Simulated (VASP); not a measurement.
# MoS2 in VASP: settings compared, part 2 of 2

VASP 6.6.1. Earlier steps stand in the parts before.

### 4 Single point, PBE0

Input file POSCAR:

```
MoS2
1.0
    3.1841260822      0.0000000000      0.0000000000
   -1.5920630411      2.7575340760      0.0000000000
    0.0000000000      0.0000000000     17.3345999500
Mo S
1 2
Direct
    0.0000000000      0.0000000000      0.0000000000
    0.3333333333      0.6666666667      0.9105070200
    0.3333333333      0.6666666667      0.0894929800
```

Input file INCAR.step1:

```
  ALGO = Normal
  EDIFF = 1E-5
  ENCUT = 520
  GGA = PE
  ISIF = 2
  ISMEAR = -1
  KPAR = 4
  LASPH = True
  LCHARG = False
  LREAL = False
  LWAVE = True
  NBANDS = 20
  NELM = 100
  PREC = Accurate
  SIGMA = 0.05
```

Input file INCAR.step2:

```
  AEXX = 0.25
  ALGO = Normal
  EDIFF = 1E-6
  ENCUT = 520
  GGA = PE
  ISIF = 2
  ISMEAR = -1
  ISTART = 1
  KPAR = 4
  LASPH = True
  LCHARG = False
  LHFCALC = True
  LREAL = False
  LWAVE = False
  NBANDS = 20
  NELM = 100
  PREC = Accurate
  PRECFOCK = Normal
  SIGMA = 0.05
```

Input file KPOINTS:

```
k-points
0
Gamma
  6 6 2
```

Potentials or basis: VASP PAW PBE potentials, release 64 (Mo_sv, S).

Run with:

```console
$ cat potpaw_PBE.64/Mo_sv/POTCAR potpaw_PBE.64/S/POTCAR > POTCAR
$ cp INCAR.step1 INCAR
$ mpirun -np 4 vasp_std > vasp.out
$ cp INCAR.step2 INCAR
$ mpirun -np 4 vasp_std > vasp.out
```

OUTCAR:

```text
AEXX = 0.25
   EDIFF = 1E-6
   ENCUT = 520
   GGA = PE
   ISIF = 2
   ISMEAR = -1
   ISTART = 1
   LASPH = True
   LHFCALC = True
   LREAL = False
   NELM = 100
   PREC = Accurate
   PRECFOCK = Normal

 ion  position               nearest neighbor table
   1  0.000  0.000  0.000-   2 2.41   3 2.41   2 2.41   3 2.41   2 2.41   3 2.41
   2  0.333  0.667  0.911-   1 2.41   1 2.41   1 2.41
   3  0.333  0.667  0.089-   1 2.41   1 2.41   1 2.41

  LATTYP: Found a hexagonal cell.
 ALAT       =     3.1841260822
 C/A-ratio  =     5.4440683260

  Lattice vectors:

 A1 = (   3.1841260822,   0.0000000000,   0.0000000000)
 A2 = (  -1.5920630411,   2.7575340760,   0.0000000000)
 A3 = (   0.0000000000,   0.0000000000,  17.3345999500)

Analysis of symmetry for initial positions (statically):
=====================================================================
 Subroutine PRICEL returns:
 Original cell was already a primitive cell.

 Routine SETGRP: Setting up the symmetry group for a
 hexagonal supercell.

 Subroutine GETGRP returns: Found 12 space group operations
 (whereof 12 operations were pure point group operations)
 out of a pool of 24 trial point group operations.

The static configuration has the point symmetry D_3h.

Analysis of symmetry for dynamics (positions and initial velocities):
=====================================================================
 Subroutine PRICEL returns:
 Original cell was already a primitive cell.

 Routine SETGRP: Setting up the symmetry group for a
 hexagonal supercell.

 Subroutine GETGRP returns: Found 12 space group operations
 (whereof 12 operations were pure point group operations)
 out of a pool of 24 trial point group operations.

The dynamic configuration has the point symmetry D_3h.

 Subroutine INISYM returns: Found 12 space group operations
 (whereof 12 operations are pure point group operations),
 and found     1 'primitive' translations

----------------------------------------------------------------------------------------

                                     Primitive cell

  volume of cell :     152.2036

  direct lattice vectors                    reciprocal lattice vectors
     3.184126082  0.000000000  0.000000000     0.314057915  0.181321422  0.000000000
    -1.592063041  2.757534076  0.000000000     0.000000000  0.362642844  0.000000000
     0.000000000  0.000000000 17.334599950     0.000000000  0.000000000  0.057688092

  length of vectors
     3.184126082  3.184126082 17.334599950     0.362642844  0.362642844  0.057688092

  position of ions in fractional coordinates (direct lattice)
     0.000000000  0.000000000  0.000000000
     0.333333333  0.666666667  0.910507020
     0.333333333  0.666666667  0.089492980

  ion indices of the primitive-cell ions
   primitive index   ion index
                 1           1
                 2           2
                 3           3

[... 32 lines left out ...]
  0.166667  0.166667  0.000000      6.000000
  0.333333  0.166667  0.000000     12.000000
  0.333333  0.333333  0.000000      2.000000
  0.000000  0.000000  0.500000      1.000000
  0.166667  0.000000  0.500000      6.000000
  0.333333  0.000000  0.500000      6.000000
  0.500000  0.000000  0.500000      3.000000
  0.166667  0.166667  0.500000      6.000000
  0.333333  0.166667  0.500000     12.000000
  0.333333  0.333333  0.500000      2.000000
   k-points           NKPTS =     14   k-points in BZ     NKDIM =     72   number of bands    NBANDS=     20
   number of dos      NEDOS =    301   number of ions     NIONS =      3
   total plane-waves  NPLWV =  80640
   dimension x,y,z NGX =    24 NGY =   24 NGZ =  140
   dimension x,y,z NGXF=    48 NGYF=   48 NGZF=  280
   ions per type =               1   2
   NGX,Y,Z   is equivalent  to a cutoff of  12.53, 12.53, 13.43 a.u.
   NGXF,Y,Z  is equivalent  to a cutoff of  25.06, 25.06, 26.85 a.u.
 SYSTEM =  unknown system
   PREC   = accura    normal or accurate (medium, high low for compatibility)
   ISTART =      1    job   : 0-new  1-cont  2-samecut
   ICHARG =      0    charge: 1-file 2-atom 10-const
   ISPIN  =      1    spin polarized calculation?
   LNONCOLLINEAR =      F non collinear calculations
   LSORBIT =      F    spin-orbit coupling
   LASPH  =      T    aspherical Exc in radial PAW
   ENCUT  =  520.0 eV  38.22 Ry    6.18 a.u.   5.92  5.92 32.23*2*pi/ulx,y,z
   NELM   =    100;   NELMIN=  2; NELMDL=  0     # of ELM steps
   EDIFF  = 0.1E-05   stopping-criterion for ELM
   LREAL  =      F    real-space projection
   EDIFFG = 0.1E-04   stopping-criterion for IOM
   NSW    =      0    number of steps for IOM
   IBRION =     -1    ionic relax: 0-MD 1-quasi-New 2-CG
   NFREE  =      0    steps in history (QN), initial steepest desc. (CG)
   ISIF   =      2    stress and relaxation
   ISYM   =      3    0-nonsym 1-usesym 2-fastsym
   POTIM  = 0.5000    time-step for ionic-motion
   TEBEG  =    0.0;   TEEND  =   0.0 temperature during run
   PSTRESS=    0.0 pullay stress
   NELECT =      26.0000    total number of electrons
   NUPDOWN=      -1.0000    fix difference up-down
   EMIN   =  10.00;   EMAX   =-10.00  energy-range for DOS
   EFERMI =   0.00;   METHOD = LEGACY
   ISMEAR =    -1;   SIGMA  =   0.05  broadening in eV -4-tet -1-fermi 0-gaus
   EFERMI_NEDOS =   21; number of points for ismear=-14 and -15
   IALGO  =     38    algorithm
   IMIX   =      1    mixing-type and parameters
     AMIX     =   0.40;   BMIX     =  1.00
     AMIX_MAG =   1.60;   BMIX_MAG =  1.00
  volume/ion in A,a.u.               =      50.73       342.37
  Fermi-wavevector in a.u.,A,eV,Ry     =   0.908359  1.716550 11.226391  0.825116
  Thomas-Fermi vector in A             =   2.032276
   LORBIT       =      0    0 simple, 1 ext, 2 COOP (PROOUT), +10 PAW based schemes
   GGA     = PE    functional components
   LHFCALC =     T    Hartree Fock is set to
   PRECFOCK=normal    Normal, Fast or Accurate (Low or Medium for compatibility)
   ENCUT4O =  -1.0   cutoff for four orbital integrals eV
   NKREDX  =     1    reduce k-point grid by
   NKREDY  =     1    reduce k-point grid by
   NKREDZ  =     1    reduce k-point grid by
   AEXX    =    0.2500 exact exchange contribution
   HFSCREEN=    0.0000 screening length (either q_TF or 0.3 A-1)
   HFSCREENC=   0.0000 screening length for correlation (either q_TF or 0.3 A-1)
   ENCUTFOCK=  -1.0 apply spherical cutoff to Coloumb kernel
   IVDW    =     0    specifies the selected vdW correction
   LEPSILON=     F    determine dielectric tensor
   LRPA    =     F    only Hartree local field effects (RPA)
 non-spin polarized calculation
  energy-cutoff  :      520.00
  volume of cell :      152.20
 maximum number of plane-waves:      4124
 NGX is ok and might be reduce to    24

 number of electron      25.9999999 magnetization

 Free energy of the ion-electron system (eV)
  ---------------------------------------------------
  ext. energy  EPLUGINS =         0.00000000
  ---------------------------------------------------
  free energy    TOTEN  =       -28.40917367 eV

  energy without entropy =      -28.40917367  energy(sigma->0) =      -28.40917367

 E-fermi :  -1.1232     XC(G=0):  -3.3884

 val. band max:       -2.2197850145   @ k =   0.3333   0.3333   0.0000
 cond. band min:       0.5905923119   @ k =   0.3333   0.3333   0.0000
 fundamental gap:      2.8103773263
 Fermi energy:        -1.1231629944

 k-point     1 :       0.0000    0.0000    0.0000
  band No.  band energies     occupation
      1     -67.1906      2.00000
      2     -39.9040      2.00000
      3     -39.6644      2.00000
      4     -39.6644      2.00000
      5     -18.0015      2.00000
      6     -16.5134      2.00000
[... 311 lines left out ...]
     19       7.1208      0.00000
     20       9.0288      0.00000

------------------------ aborting loop because EDIFF is reached ----------------------------------------

  FORCE on cell =-STRESS in cart. coord.  units (eV):
  Direction    XX          YY          ZZ          XY          YZ          ZX
  --------------------------------------------------------------------------------------
  -------------------------------------------------------------------------------------
  Total       -1.4581181     -1.4581181     -1.0295182      0.0000000      0.0000000      0.0000000
  in kB      -15.3489372    -15.3489372    -10.8372637      0.0000000      0.0000000      0.0000000
  external PRESSURE =     -13.8450461 kB  Pullay stress =       0.0000000 kB

 VOLUME and BASIS-vectors are now :
 -----------------------------------------------------------------------------
  energy-cutoff  :      520.00
  volume of cell :      152.20
      direct lattice vectors                 reciprocal lattice vectors
     3.184126082  0.000000000  0.000000000     0.314057915  0.181321422  0.000000000
    -1.592063041  2.757534076  0.000000000     0.000000000  0.362642844  0.000000000
     0.000000000  0.000000000 17.334599950     0.000000000  0.000000000  0.057688092

 POSITION                                       TOTAL-FORCE (eV/Angst)
 -----------------------------------------------------------------------------------
      0.00000      0.00000      0.00000        -0.000000      0.000000      0.000000
     -0.00000      1.83836     15.78327         0.000000      0.000000      0.313922
     -0.00000      1.83836      1.55133         0.000000      0.000000     -0.313922
 -----------------------------------------------------------------------------------
    total drift:                                0.000000     -0.000000     -0.000000

  FREE ENERGIE OF THE ION-ELECTRON SYSTEM (eV)
  ---------------------------------------------------
  free  energy   TOTEN  =       -28.4091736722 eV

  energy  without entropy=      -28.4091736721  energy(sigma->0) =      -28.40917367
```

Wall time 42 min (4 MPI ranks of Oxide Virtual Turin-like, shared host); peak memory 0.3 GiB.

What came out:

| Quantity | Value |
| --- | --- |
| Free energy | -28.4092 eV |
| Largest force | 0.314 eV/Å |
| Band gap on the k mesh | 2.81 eV |

Forces in eV/Å, atoms in the order of the input:
```
Mo   0.000  0.000  0.000
S    0.000  0.000  0.314
S    0.000  0.000 -0.314
```

Caveat: there is no dipole correction, which matters where the two faces differ; the PAW data sets were made with another functional, which shifts forces and pressure a little.

### 5 Summary

| level | cell | k mesh | smearing | grid for exact exchange (PRECFOCK) | share of exact exchange | gap on the mesh (eV) | largest force (eV/Å) |
| --- | --- | --- | --- | --- | --- | --- | --- |
| r2SCAN | as given, atomic positions A | 7 × 7 × 2 | fermi-dirac 0.1 eV | - | - | 1.94 | 0.91 |
| r2SCAN | as given, atomic positions A | 9 × 9 × 2 | fermi-dirac 0.1 eV | - | - | 1.68 | 0.91 |
| PBE0 | as given, atomic positions B | 6 × 6 × 2 | fermi-dirac 0.05 eV | Normal | 0.25 | 2.81 | 0.31 |

Alike in all rows: task single point; potentials or basis VASP PAW PBE potentials, release 64 (Mo_sv, S); no spin polarisation; cutoff (eV) 520.

Caveats: there is no dipole correction, which matters where the two faces differ; the PAW data sets were made with another functional, which shifts forces and pressure a little.

Absolute energies hang on the potentials; compare differences alone.
